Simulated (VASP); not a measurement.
Set up this calculation in VASP 6.6.1, as the native input.

```yaml
Task: relaxation of the atoms
Functional: PBEsol
Potentials_or_basis: VASP PAW PBE potentials, release 64 (Ga_d, P)
Cutoff: 450 eV
k_mesh: 9 × 9 × 9
Occupations: gaussian, width 0.02 eV
Spin: no spin polarisation
Dipole_correction: no
Further_INCAR_settings: ALGO = Normal; EDIFF = 1e-07; IBRION = 2; EDIFFG = -0.002; NSW = 60
```

The structure of GaP lies in POSCAR:

```
GaP
1.0
   -0.0226602071      2.7033627110      2.7033627110
    2.7033627110     -0.0226602071      2.7033627110
    2.7033627110      2.7033627110     -0.0226602071
Ga P
1 1
Direct
    0.0000000000      0.0000000000      0.0000000000
    0.2500000000      0.2500000000      0.2500000000
```

This cell differs from its parent crystal: strained cell.

The input as run:

INCAR

```
SYSTEM = GaP
ALGO = Normal
EDIFF = 1E-7
EDIFFG = -0.002
ENCUT = 450
GGA = PS
GGA_COMPAT = .FALSE.
IBRION = 2
ISIF = 2
ISMEAR = 0
LASPH = .TRUE.
LCHARG = .FALSE.
LREAL = .FALSE.
LWAVE = .FALSE.
NELM = 120
NELMIN = 4
NSW = 60
PREC = Accurate
SIGMA = 0.02
```

KPOINTS

```
k-points
0
G
  9 9 9
  0 0 0
```

Potentials or basis: VASP PAW PBE potentials, release 64 (Ga_d, P).

Command:

```sh
$ cat potpaw_PBE.64/Ga_d/POTCAR potpaw_PBE.64/P/POTCAR > POTCAR
$ mpirun -np 1 vasp_std > vasp.out
```

Results of the run:

The energy gained by relaxing is 0.3 meV/atom and the ionic steps are 2. The pressure after relaxing is 0.3 GPa and the band gap on the k mesh is 1.37 eV (least direct gap 1.77 eV).

Caveat: the cell differs from its parent crystal (strained cell); the PAW data sets were made with another functional, which shifts forces and pressure a little.

It took 98 s on 1 thread of Oxide Virtual Turin-like Processor, with other jobs on the host, peak memory 0.15 GiB.
